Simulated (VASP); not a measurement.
# Tl (Pm-3m) in VASP: notebook

The runs below take Tl through single point, with PBE.

Everything below comes from runs of VASP 6.6.1. Logs are shortened: lines on timing, memory, paths and dates and some standing lists are left out, and cuts for length are marked.

### 1 The cell of the first run

The structure is cubic, space group Pm-3m (No. 221). Conventional cell: a = 3.185 Å, b = 3.185 Å, c = 3.185 Å, α = 90.00°, β = 90.00°, γ = 90.00°. Within 4.2 Å of Tl (site symmetry m-3m) lie 6 Tl at 3.19 Å.

### 2 Single point, PBE (volume scaled by 0.9405)

The input, INCAR:

```
PREC = Accurate
ENCUT = 520
EDIFF = 1E-6
ISMEAR = -1
SIGMA = 0.08
LREAL = False
LASPH = True
NELM = 80
ALGO = Normal
ISIF = 2
LWAVE = False
LCHARG = True
GGA = PE
LELF = True
LVHAR = True
NBANDS = 12
```

The input, KPOINTS:

```
regular mesh
0
Gamma
  13 13 13
```

The input, POSCAR:

```
Tl
1.0
    3.1852071078      0.0000000000      0.0000000000
    0.0000000000      3.1852071078      0.0000000000
    0.0000000000      0.0000000000      3.1852071078
Tl
1
Direct
    0.0000000000      0.0000000000      0.0000000000
```

Potentials or basis: VASP PAW PBE potentials, release 64 (Tl_d).

Command:

```sh
cat potpaw_PBE.64/Tl_d/POTCAR > POTCAR
mpirun -np 1 vasp_std > vasp.out
```

OUTCAR:

```text
PREC = Accurate
   ENCUT = 520
   EDIFF = 1E-6
   ISMEAR = -1
   LREAL = False
   LASPH = True
   NELM = 80
   ISIF = 2
   GGA = PE

 ion  position               nearest neighbor table
   1  0.000  0.000  0.000-

  LATTYP: Found a simple cubic cell.
 ALAT       =     3.1852071078

  Lattice vectors:

 A1 = (   3.1852071078,   0.0000000000,   0.0000000000)
 A2 = (   0.0000000000,   3.1852071078,   0.0000000000)
 A3 = (   0.0000000000,   0.0000000000,   3.1852071078)

Analysis of symmetry for initial positions (statically):
=====================================================================
 Subroutine PRICEL returns:
 Original cell was already a primitive cell.

 Routine SETGRP: Setting up the symmetry group for a
 simple cubic supercell.

 Subroutine GETGRP returns: Found 48 space group operations
 (whereof 48 operations were pure point group operations)
 out of a pool of 48 trial point group operations.

The static configuration has the point symmetry O_h .

Analysis of symmetry for dynamics (positions and initial velocities):
=====================================================================
 Subroutine PRICEL returns:
 Original cell was already a primitive cell.

 Routine SETGRP: Setting up the symmetry group for a
 simple cubic supercell.

 Subroutine GETGRP returns: Found 48 space group operations
 (whereof 48 operations were pure point group operations)
 out of a pool of 48 trial point group operations.

The dynamic configuration has the point symmetry O_h .

 Subroutine INISYM returns: Found 48 space group operations
 (whereof 48 operations are pure point group operations),
 and found     1 'primitive' translations

----------------------------------------------------------------------------------------

                                     Primitive cell

  volume of cell :      32.3157

  direct lattice vectors                    reciprocal lattice vectors
     3.185207108  0.000000000  0.000000000     0.313951328  0.000000000  0.000000000
     0.000000000  3.185207108  0.000000000     0.000000000  0.313951328  0.000000000
     0.000000000  0.000000000  3.185207108     0.000000000  0.000000000  0.313951328

  length of vectors
     3.185207108  3.185207108  3.185207108     0.313951328  0.313951328  0.313951328

  position of ions in fractional coordinates (direct lattice)
     0.000000000  0.000000000  0.000000000

  ion indices of the primitive-cell ions
   primitive index   ion index
                 1           1

----------------------------------------------------------------------------------------

 KPOINTS: regular mesh

Automatic generation of k-mesh.
 Grid dimensions read from file:
 generate k-points for:   13   13   13

 Generating k-lattice:

  Cartesian coordinates                     Fractional coordinates (reciprocal lattice)
     0.024150102  0.000000000  0.000000000     0.076923077  0.000000000  0.000000000
     0.000000000  0.024150102  0.000000000     0.000000000  0.076923077  0.000000000
     0.000000000  0.000000000  0.024150102     0.000000000  0.000000000  0.076923077

  Length of vectors
     0.024150102  0.024150102  0.024150102

  Shift w.r.t. Gamma in fractional coordinates (k-lattice)
     0.000000000  0.000000000  0.000000000

 Subroutine IBZKPT returns following result:
 ===========================================

 Found     84 irreducible k-points:

 Following reciprocal coordinates:
            Coordinates               Weight
  0.000000  0.000000  0.000000      1.000000
  0.076923  0.000000  0.000000      6.000000
  0.153846  0.000000  0.000000      6.000000
  0.230769  0.000000  0.000000      6.000000
  0.307692  0.000000  0.000000      6.000000
  0.384615  0.000000  0.000000      6.000000
[... 16 lines left out ...]
  0.307692  0.307692  0.000000     12.000000
  0.384615  0.307692  0.000000     24.000000
 [... further k-points ...]
   k-points           NKPTS =     84   k-points in BZ     NKDIM =     84   number of bands    NBANDS=     12
   number of dos      NEDOS =    301   number of ions     NIONS =      1
   total plane-waves  NPLWV =  13824
   dimension x,y,z NGX =    24 NGY =   24 NGZ =   24
   dimension x,y,z NGXF=    48 NGYF=   48 NGZF=   48
   ions per type =               1
   NGX,Y,Z   is equivalent  to a cutoff of  12.53, 12.53, 12.53 a.u.
   NGXF,Y,Z  is equivalent  to a cutoff of  25.05, 25.05, 25.05 a.u.
 SYSTEM =  unknown system
   PREC   = accura    normal or accurate (medium, high low for compatibility)
   ISTART =      0    job   : 0-new  1-cont  2-samecut
   ICHARG =      2    charge: 1-file 2-atom 10-const
   ISPIN  =      1    spin polarized calculation?
   LNONCOLLINEAR =      F non collinear calculations
   LSORBIT =      F    spin-orbit coupling
   LASPH  =      T    aspherical Exc in radial PAW
   ENCUT  =  520.0 eV  38.22 Ry    6.18 a.u.   5.92  5.92  5.92*2*pi/ulx,y,z
   NELM   =     80;   NELMIN=  2; NELMDL= -5     # of ELM steps
   EDIFF  = 0.1E-05   stopping-criterion for ELM
   LREAL  =      F    real-space projection
   EDIFFG = 0.1E-04   stopping-criterion for IOM
   NSW    =      0    number of steps for IOM
   IBRION =     -1    ionic relax: 0-MD 1-quasi-New 2-CG
   NFREE  =      0    steps in history (QN), initial steepest desc. (CG)
   ISIF   =      2    stress and relaxation
   ISYM   =      2    0-nonsym 1-usesym 2-fastsym
   POTIM  = 0.5000    time-step for ionic-motion
   TEBEG  =    0.0;   TEEND  =   0.0 temperature during run
   PSTRESS=    0.0 pullay stress
   NELECT =      13.0000    total number of electrons
   NUPDOWN=      -1.0000    fix difference up-down
   EMIN   =  10.00;   EMAX   =-10.00  energy-range for DOS
   EFERMI =   0.00;   METHOD = LEGACY
   ISMEAR =    -1;   SIGMA  =   0.08  broadening in eV -4-tet -1-fermi 0-gaus
   EFERMI_NEDOS =   21; number of points for ismear=-14 and -15
   IALGO  =     38    algorithm
   IMIX   =      4    mixing-type and parameters
     AMIX     =   0.40;   BMIX     =  1.00
     AMIX_MAG =   1.60;   BMIX_MAG =  1.00
  volume/ion in A,a.u.               =      32.32       218.08
  Fermi-wavevector in a.u.,A,eV,Ry     =   1.208514  2.283760 19.871384  1.460506
  Thomas-Fermi vector in A             =   2.344119
   LORBIT       =      0    0 simple, 1 ext, 2 COOP (PROOUT), +10 PAW based schemes
   GGA     = PE    functional components
   LHFCALC =     F    Hartree Fock is set to
   AEXX    =    0.0000 exact exchange contribution
   IVDW    =     0    specifies the selected vdW correction
   LEPSILON=     F    determine dielectric tensor
   LRPA    =     F    only Hartree local field effects (RPA)
 non-spin polarized calculation
  energy-cutoff  :      520.00
  volume of cell :       32.32
 maximum number of plane-waves:       895
 NGX is ok and might be reduce to    24
   NGX = 11   NGY = 11   NGZ = 11

 number of electron      13.0000007 magnetization

 Free energy of the ion-electron system (eV)
  ---------------------------------------------------
  ext. energy  EPLUGINS =         0.00000000
  ---------------------------------------------------
  free energy    TOTEN  =        -2.08595694 eV

  energy without entropy =       -2.07134608  energy(sigma->0) =       -2.07865151

 E-fermi :   5.4782     XC(G=0):  -9.5057

 val. band max:        5.4463974682   @ k =   0.3846   0.2308   0.2308
 cond. band min:       5.5225677623   @ k =   0.4615   0.3077   0.3077
 fundamental gap:      0.0761702941
 Fermi energy:         5.4782362032

 k-point     1 :       0.0000    0.0000    0.0000
  band No.  band energies     occupation
      1      -6.7943      2.00000
      2      -6.7943      2.00000
      3      -5.7884      2.00000
      4      -5.7884      2.00000
      5      -5.7884      2.00000
      6      -4.1845      2.00000
      7      12.1684      0.00000
      8      12.1684      0.00000
      9      12.1684      0.00000
     10      15.0212      0.00000
     11      16.6807      0.00000
     12      16.6807      0.00000

 k-point     2 :       0.0769    0.0000    0.0000
  band No.  band energies     occupation
      1      -6.7903      2.00000
      2      -6.7561      2.00000
      3      -5.8054      2.00000
      4      -5.8054      2.00000
      5      -5.7869      2.00000
      6      -4.0918      2.00000
      7      11.0410      0.00000
      8      12.2831      0.00000
      9      12.2831      0.00000
     10      15.4501      0.00000
     11      16.7004      0.00000
     12      17.5448      0.00000

 k-point     3 :       0.1538    0.0000    0.0000
  band No.  band energies     occupation
      1      -6.7796      2.00000
      2      -6.6547      2.00000
      3      -5.8524      2.00000
      4      -5.8524      2.00000
      5      -5.7829      2.00000
      6      -3.8072      2.00000
      7       9.1185      0.00000
      8      12.6163      0.00000
      9      12.6163      0.00000
     10      15.7713      0.00000
     11      16.7588      0.00000
     12      19.6409      0.00000
[... 286 lines left out ...]
 k-point    23 :       0.3077    0.3077    0.0000
  band No.  band energies     occupation
      1      -6.5573      2.00000
      2      -6.2710      2.00000
      3      -5.9810      2.00000
      4      -5.9663      2.00000
      5      -5.9571      2.00000
      6      -1.2327      2.00000
      7       6.6196      0.00000
      8       6.9434      0.00000
      9      14.0850      0.00000
     10      15.5000      0.00000
     11      17.6322      0.00000
     12      20.8108      0.00000

 k-point    24 :       0.3846    0.3077    0.0000
  band No.  band energies     occupation
      1      -6.5311      2.00000
      2      -6.3477      2.00000
      3      -6.0155      2.00000
      4      -5.9545      2.00000
      5      -5.8438      2.00000
      6      -0.4809      2.00000
      7       5.1635      1.96165
      8       7.4412      0.00000
      9      12.8354      0.00000
     10      16.2217      0.00000
     11      18.0521      0.00000
     12      20.2488      0.00000

 [... further k-points ...]
[... 5 lines left out ...]
  --------------------------------------------------------------------------------------
  -------------------------------------------------------------------------------------
  Total        0.3117673      0.3117673      0.3117673      0.0000000      0.0000000     -0.0000000
  in kB       15.4571047     15.4571047     15.4571047      0.0000000      0.0000000     -0.0000000
  external PRESSURE =      15.4571047 kB  Pullay stress =       0.0000000 kB

 VOLUME and BASIS-vectors are now :
 -----------------------------------------------------------------------------
  energy-cutoff  :      520.00
  volume of cell :       32.32
      direct lattice vectors                 reciprocal lattice vectors
     3.185207108  0.000000000  0.000000000     0.313951328  0.000000000  0.000000000
     0.000000000  3.185207108  0.000000000     0.000000000  0.313951328  0.000000000
     0.000000000  0.000000000  3.185207108     0.000000000  0.000000000  0.313951328

 POSITION                                       TOTAL-FORCE (eV/Angst)
 -----------------------------------------------------------------------------------
      0.00000      0.00000      0.00000         0.000000      0.000000      0.000000
 -----------------------------------------------------------------------------------
    total drift:                                0.000000     -0.000000      0.000000

  FREE ENERGIE OF THE ION-ELECTRON SYSTEM (eV)
  ---------------------------------------------------
  free  energy   TOTEN  =        -2.0859569374 eV

  energy  without entropy=       -2.0713460830  energy(sigma->0) =       -2.07865151
```

It took 17 s on 1 thread of Intel Xeon Platinum 8175M at 2.50GHz (Skylake/Cascade Lake), shared host; peak memory 0.15 GiB.

Results:

```yaml
Free_energy: -2.0860 eV
Pressure: 1.5 GPa
```

Caveat: the cell differs from its parent crystal (volume scaled by 0.9405); spin-orbit coupling is left out, which moves the levels of the heavy elements.

### 3 Single point, PBE (volume scaled by 0.98)

The input, INCAR:

```
SYSTEM = Tl
PREC = Accurate
ENCUT = 520
EDIFF = 1E-7
ISMEAR = -1
SIGMA = 0.08
LREAL = .FALSE.
LASPH = .TRUE.
NELM = 100
ALGO = Normal
ISIF = 2
LWAVE = .FALSE.
LCHARG = .FALSE.
GGA = PE
NBANDS = 12
```

The input, KPOINTS:

```
Automatic mesh
0
G
  13 13 13
  0 0 0
```

The input, POSCAR:

```
Tl
1.0
    3.2291887796      0.0000000000      0.0000000000
    0.0000000000      3.2291887796      0.0000000000
    0.0000000000      0.0000000000      3.2291887796
Tl
1
Direct
    0.0000000000      0.0000000000      0.0000000000
```

Potentials or basis: VASP PAW PBE potentials, release 64 (Tl_d).

Command:

```sh
cat potpaw_PBE.64/Tl_d/POTCAR > POTCAR
mpirun -np 1 vasp_std > vasp.out
```

It took 23 s on 1 thread of Intel Xeon Platinum 8175M at 2.50GHz (Skylake/Cascade Lake), shared host; peak memory 0.16 GiB.

The run converged. Its results:

| Property | Result |
| --- | --- |
| Free energy | -2.0948 eV |
| Pressure | 0.4 GPa |

Levels at points of the mesh, in eV from the Fermi level:
| k point | band 2 | band 3 | band 4 | band 5 | band 6 | band 7 | band 8 | band 9 | band 10 | band 11 |
| --- | --- | --- | --- | --- | --- | --- | --- | --- | --- | --- |
| (0.00, 0.00, 0.00) | -12.20 | -11.29 | -11.29 | -11.29 | -9.44 | 6.49 | 6.49 | 6.49 | 9.20 | 10.89 |

Caveat: the cell differs from its parent crystal (volume scaled by 0.98); spin-orbit coupling is left out, which moves the levels of the heavy elements.

### 4 Single point, PBE

This run uses another cell than the first one, of 34.36 Å³/atom, 1.063 times its volume.

The input, INCAR:

```
SYSTEM = Tl
  ALGO = Normal
  EDIFF = 1E-7
  ENCUT = 520
  GGA = PE
  ISIF = 2
  ISMEAR = -1
  LASPH = .TRUE.
  LCHARG = .FALSE.
  LREAL = .FALSE.
  LWAVE = .FALSE.
  NBANDS = 12
  NELM = 100
  PREC = Accurate
  SIGMA = 0.08
```

The input, KPOINTS:

```
k-points
0
G
  13 13 13
  0 0 0
```

The input, POSCAR:

```
Tl
1.0
    3.2510082846      0.0000000000      0.0000000000
    0.0000000000      3.2510082846      0.0000000000
    0.0000000000      0.0000000000      3.2510082846
Tl
1
Direct
    0.0000000000      0.0000000000      0.0000000000
```

Command:

```sh
cat potpaw_PBE.64/Tl_d/POTCAR > POTCAR
mpirun -np 1 vasp_std > vasp.out
```

It took 16 s on 1 thread of Intel Xeon Platinum 8175M at 2.50GHz (Skylake/Cascade Lake), shared host; peak memory 0.15 GiB.

Results (log left out):

- Free energy: -2.0959 eV
- Pressure: 0.0 GPa

Levels at points of the mesh, in eV from the Fermi level:
```csv
k point,band 3,band 4,band 5,band 6,band 7,band 8,band 9,band 10
"(0.00, 0.00, 0.00)",-11.30,-11.30,-11.30,-9.34,6.39,6.39,6.39,9.03
```

Caveat: spin-orbit coupling is left out, which moves the levels of the heavy elements.

### 5 Single point, PBE (volume scaled by 1.02)

The input, INCAR:

```
SYSTEM = Tl
ALGO     = Normal         ! electronic algorithm
EDIFF    = 1E-7           ! SCF threshold, eV
ENCUT    = 520            ! plane-wave cutoff, eV
GGA      = PE             ! functional
ISIF     = 2              ! what is computed and relaxed
ISMEAR   = -1             ! smearing method
LASPH    = .True.         ! aspherical terms in the spheres
LCHARG   = .True.         ! write CHGCAR
LELF     = .True.         ! ELF
LREAL    = .False.        ! projectors in reciprocal space
LVHAR    = .True.       
LWAVE    = .False.        ! write WAVECAR
NBANDS   = 12             ! bands
NELM     = 80             ! most SCF steps
PREC     = Accurate       ! precision mode
SIGMA    = 0.08           ! smearing width, eV
```

The input, KPOINTS:

```
k-points
0
Gamma
  13 13 13
  0 0 0
```

The input, POSCAR:

```
Tl
1.0
    3.2725387683      0.0000000000      0.0000000000
    0.0000000000      3.2725387683      0.0000000000
    0.0000000000      0.0000000000      3.2725387683
Tl
1
Direct
    0.0000000000      0.0000000000      0.0000000000
```

Command:

```sh
cat potpaw_PBE.64/Tl_d/POTCAR > POTCAR
mpirun -np 1 vasp_std > vasp.out
```

It took 18 s on 1 thread of Intel Xeon Platinum 8175M at 2.50GHz (Skylake/Cascade Lake), shared host; peak memory 0.15 GiB.

Results (log left out):

| Quantity | Value |
| --- | --- |
| Free energy | -2.0951 eV |
| Pressure | -0.5 GPa |

Levels at points of the mesh, in eV from the Fermi level:
```csv
k point,band 2,band 3,band 4,band 5,band 6,band 7,band 8,band 9,band 10,band 11
"(0.00, 0.00, 0.00)",-12.13,-11.31,-11.31,-11.31,-9.24,6.30,6.30,6.30,8.86,10.60
```

Caveat: the cell differs from its parent crystal (volume scaled by 1.02); spin-orbit coupling is left out, which moves the levels of the heavy elements.

### 6 Single point, PBE (volume scaled by 1.06)

The input, INCAR:

```
SYSTEM = Tl
PREC     = Accurate       ! precision mode
ENCUT    = 520            ! plane-wave cutoff, eV
EDIFF    = 1E-6           ! SCF threshold, eV
ISMEAR   = -1             ! smearing method
SIGMA    = 0.08           ! smearing width, eV
LREAL    = .False.        ! projectors in reciprocal space
LASPH    = .True.         ! aspherical terms in the spheres
NELM     = 60             ! most SCF steps
ALGO     = Normal         ! electronic algorithm
ISIF     = 2              ! what is computed and relaxed
LWAVE    = .False.        ! write WAVECAR
LCHARG   = .False.        ! write CHGCAR
GGA      = PE             ! functional
NBANDS   = 12             ! bands
```

The input, KPOINTS:

```
regular mesh
0
Gamma
  13 13 13
  0 0 0
```

The input, POSCAR:

```
Tl
1.0
    3.3147697328      0.0000000000      0.0000000000
    0.0000000000      3.3147697328      0.0000000000
    0.0000000000      0.0000000000      3.3147697328
Tl
1
Direct
    0.0000000000      0.0000000000      0.0000000000
```

Potentials or basis: VASP PAW PBE potentials, release 64 (Tl_d).

Command:

```sh
cat potpaw_PBE.64/Tl_d/POTCAR > POTCAR
mpirun -np 1 vasp_std > vasp.out
```

It took 43 s on 1 thread of Intel Xeon Platinum 8175M at 2.50GHz (Skylake/Cascade Lake), shared host; peak memory 0.17 GiB.

Results (log left out):

- Free energy: -2.0888 eV
- Pressure: -1.1 GPa

Levels at points of the mesh, in eV from the Fermi level:
| k point | band 2 | band 3 | band 4 | band 5 | band 6 | band 7 | band 8 | band 9 | band 10 | band 11 |
| --- | --- | --- | --- | --- | --- | --- | --- | --- | --- | --- |
| (0.00, 0.00, 0.00) | -12.08 | -11.33 | -11.33 | -11.33 | -9.05 | 6.11 | 6.11 | 6.11 | 8.55 | 10.33 |

Caveat: the cell differs from its parent crystal (volume scaled by 1.06); spin-orbit coupling is left out, which moves the levels of the heavy elements.

### 7 The runs side by side

| cell | gap on the mesh (eV) | pressure (GPa) |
| --- | --- | --- |
| a = 3.185 Å, 1 atom | none | 1.5 |
| a = 3.229 Å, 1 atom | none | 0.4 |
| a = 3.251 Å, 1 atom | none | 0.0 |
| a = 3.273 Å, 1 atom | none | -0.5 |
| a = 3.315 Å, 1 atom | none | -1.1 |

Alike in all rows: task single point; level PBE; potentials or basis VASP PAW PBE potentials, release 64 (Tl_d); no spin polarisation; k mesh 13 × 13 × 13; cutoff (eV) 520; smearing fermi-dirac 0.08 eV.

Caveats: spin-orbit coupling is left out, which moves the levels of the heavy elements.

Total energies depend on the potentials used, so only differences within one code and one set of settings carry meaning.
